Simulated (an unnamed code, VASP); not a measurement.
Two plane-wave programs on WSe

POSCAR

```
WSe
1.0
    2.7913783900      2.6469520700      0.0000000000
    2.7913783900     -2.6469520700      0.0000000000
    0.9606997900      0.0000000000    -15.4768032300
W Se
2 2
Direct
    0.7213000000      0.7213000000      0.5943500000
    0.2787000000      0.2787000000      0.4056500000
    0.2379000000      0.2379000000      0.5655000000
    0.7621000000      0.7621000000      0.4345000000
```

INCAR.step1

```
SYSTEM = WSe
ALGO     = Normal         ! electronic algorithm
EDIFF    = 1E-4           ! SCF threshold, eV
ENCUT    = 520            ! plane-wave cutoff, eV
GGA      = PE             ! functional
ISMEAR   = -1             ! smearing method
LASPH    = .True.         ! aspherical terms in the spheres
LCHARG   = .False.        ! write CHGCAR
LREAL    = .False.        ! projectors in reciprocal space
LWAVE    = .True.         ! write WAVECAR
NBANDS   = 28             ! bands
NELM     = 100            ! most SCF steps
PREC     = Accurate       ! precision mode
SIGMA    = 0.1            ! smearing width, eV
```

The input INCAR.step2:

```
SYSTEM = WSe
ALGO     = Normal         ! electronic algorithm
EDIFF    = 1E-7           ! SCF threshold, eV
ENCUT    = 520            ! plane-wave cutoff, eV
ISIF     = 2              ! what is computed and relaxed
ISMEAR   = -1             ! smearing method
ISTART   = 1            
LASPH    = .True.         ! aspherical terms in the spheres
LCHARG   = .False.        ! write CHGCAR
LMIXTAU  = .True.       
LREAL    = .False.        ! projectors in reciprocal space
LWAVE    = .False.        ! write WAVECAR
METAGGA  = R2SCAN         ! meta-GGA
NBANDS   = 28             ! bands
NELM     = 100            ! most SCF steps
PREC     = Accurate       ! precision mode
SIGMA    = 0.1            ! smearing width, eV
```

KPOINTS

```
k-points
0
Gamma
  9 9 3
  0 0 0
```

Input for the unnamed code:

```yaml
crystal:
  lattice:
    - [2.79137839, 2.64695207, 0.0]
    - [2.79137839, -2.64695207, 0.0]
    - [0.96069979, 0.0, -15.47680323]
  atoms:
    - { symbol: W, position: [0.7213, 0.7213, 0.59435] }
    - { symbol: W, position: [0.2787, 0.2787, 0.40565] }
    - { symbol: Se, position: [0.2379, 0.2379, 0.5655] }
    - { symbol: Se, position: [0.7621, 0.7621, 0.4345] }
  symmetry: { tolerance: 0.0003 }
kpoints:
  mp_grid: { grid: [9, 9, 3], shift: [0, 0, 0] }
  band_path:
    path:
      - [0.0, 0.0, 0.0]
      - [0.47566537, -0.47566537, 0.0]
      - [-0.47566537, -0.52433463, 0.0]
      - [-0.5, -0.5, 0.0]
      - [0.0, 0.0, 0.0]
      - [-0.5, -0.5, -0.5]
      - [-0.47063188, -0.52936812, -0.5]
      - [0.47063188, -0.47063188, -0.5]
      - [0.0, 0.0, -0.5]
      - [0.0, 0.0, 0.0]
      - [0.0, -0.5, -0.5]
    npoints: 6
magnetization:
  spin_polarized: false
scf:
  occupations: { method: fermi_dirac }
  lower_state_search: "off"
  max_iter: 200
hamiltonian:
  pseudopotentials: { kind: paw }
  xc: r2scan
basis:
  ecutwfc: 500
  fft_grid_basis: typed
output:
  forces: true
  stress: true
  eigenvalues: true
  bader: true
  populations: true
  elf: true
  write_potential: true
  volumetric_format: npy
  dos:
    e_range: [-12, 8]
    de: 0.05
    projected: { site_lists: { Se: [Se], W: [W] } }
checkpoint:
  read: saved_state
```

Alike in both runs: task single point; functional r2SCAN; k mesh 9 × 9 × 3; no spin polarisation.

|  | VASP | unnamed code |
| --- | --- | --- |
| version | VASP 6.6.1 | unnamed code |
| potentials or method | VASP PAW PBE potentials, release 64 (W_sv, Se) | PAW plane waves |
| plane-wave cutoff (eV) | 520 | 500 |
| occupations | fermi-dirac, width 0.1 eV | fermi-dirac |
| valence electrons in the cell | 40 | 60 |

|  | VASP | unnamed code | unnamed code less VASP |
| --- | --- | --- | --- |
| rms of the force components (eV/Å) | 0.232 | 0.234 | +0.0021 |

VASP's potentials were made for PBE, not for r2SCAN. Atom by atom the forces differ by 0.005 eV/Å (rms over components). VASP's potentials hold 40 valence electrons a cell and the unnamed code's 60, so a difference there can come from the potentials and not from the codes. The unnamed code's warnings: xc potential rough in thin density.

Spin-orbit coupling is off throughout.
